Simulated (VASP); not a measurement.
Here is a VASP 6.6.1 calculation.

The input POSCAR:

```
AlGaN2
1.0
    1.4602772576      0.8430914677      4.7706944247
   -1.4602772576      0.8430914677      4.7706944247
    0.0000000000     -1.6861829355      4.7706944247
Al Ga N
1 1 2
Direct
    1.0000000000      0.0000000000      0.0000000000
    0.5000000000      0.5000000000      0.5000000000
    0.2534012781      0.2534012781      0.2534012781
    0.7465987219      0.7465987219      0.7465987219
```

Contents of INCAR.step1:

```
PREC     = Accurate       # precision mode
ENCUT    = 500            # plane-wave cutoff, eV
EDIFF    = 1E-8           # SCF threshold, eV
ISMEAR   = 0              # smearing method
SIGMA    = 0.01           # smearing width, eV
LREAL    = F              # projectors in reciprocal space
LASPH    = T              # aspherical terms in the spheres
NELM     = 100            # most SCF steps
ALGO     = Normal         # electronic algorithm
LWAVE    = T              # write WAVECAR
LCHARG   = F              # write CHGCAR
```

Contents of INCAR.step2:

```
PREC     = Accurate       # precision mode
ENCUT    = 500            # plane-wave cutoff, eV
EDIFF    = 1E-8           # SCF threshold, eV
ISMEAR   = 0              # smearing method
SIGMA    = 0.01           # smearing width, eV
LREAL    = F              # projectors in reciprocal space
LASPH    = T              # aspherical terms in the spheres
NELM     = 1              # most SCF steps
ALGO     = Exact          # electronic algorithm
LWAVE    = T              # write WAVECAR
LCHARG   = F              # write CHGCAR
NBANDS   = 43             # bands
LOPTICS  = T              # frequency-dependent dielectric function
ISTART   = 1
```

The input INCAR.step3:

```
PREC     = Accurate       # precision mode
ENCUT    = 500            # plane-wave cutoff, eV
EDIFF    = 1E-8           # SCF threshold, eV
ISMEAR   = 0              # smearing method
SIGMA    = 0.01           # smearing width, eV
LREAL    = F              # projectors in reciprocal space
LASPH    = T              # aspherical terms in the spheres
ALGO     = EVGW0          # electronic algorithm
LWAVE    = F              # write WAVECAR
LCHARG   = F              # write CHGCAR
NELMGW   = 1            
NBANDS   = 43             # bands
ENCUTGW  = 200.0          # cutoff of the response function
NOMEGA   = 96             # frequency points
PRECFOCK = Fast         
ISTART   = 1            
NBANDSGW = 21           
OMEGAMAX = 20
```

Contents of KPOINTS:

```
regular mesh
0
Gamma
  4 4 4
```

Potentials or basis: VASP PAW LDA potentials, release 64 (Al_GW, Ga_d_GW, N_GW).

The run is started by

```sh
$ cat potpaw_LDA.64/Al_GW/POTCAR potpaw_LDA.64/Ga_d_GW/POTCAR potpaw_LDA.64/N_GW/POTCAR > POTCAR
$ cp INCAR.step1 INCAR
$ mpirun -np 1 vasp_std > vasp.out
$ cp INCAR.step2 INCAR
$ mpirun -np 1 vasp_std > vasp.out
$ cp INCAR.step3 INCAR
$ mpirun -np 1 vasp_std > vasp.out
```

Task: Estimate the quasiparticle gap.

Result: 3.69 eV.

Task: What does it give for the least direct quasiparticle gap?

Result: 4.18 eV.

Task: Predict the band gap of the starting levels on the mesh.

Result: 2.25 eV.

Task: Estimate the least direct gap of the starting levels on the mesh.

Result: 2.71 eV.

Caveat: the k points lie up to 0.63 Å⁻¹ apart; bands, screening cutoff and mesh are small and nothing is extrapolated, so the quasiparticle values aren't converged.

Run time: the VASP run behind this (4 atoms in its input) took 6 min on one MPI rank of Intel Xeon Platinum 8259CL (Skylake/Cascade Lake). The host was shared, so the time is rough.
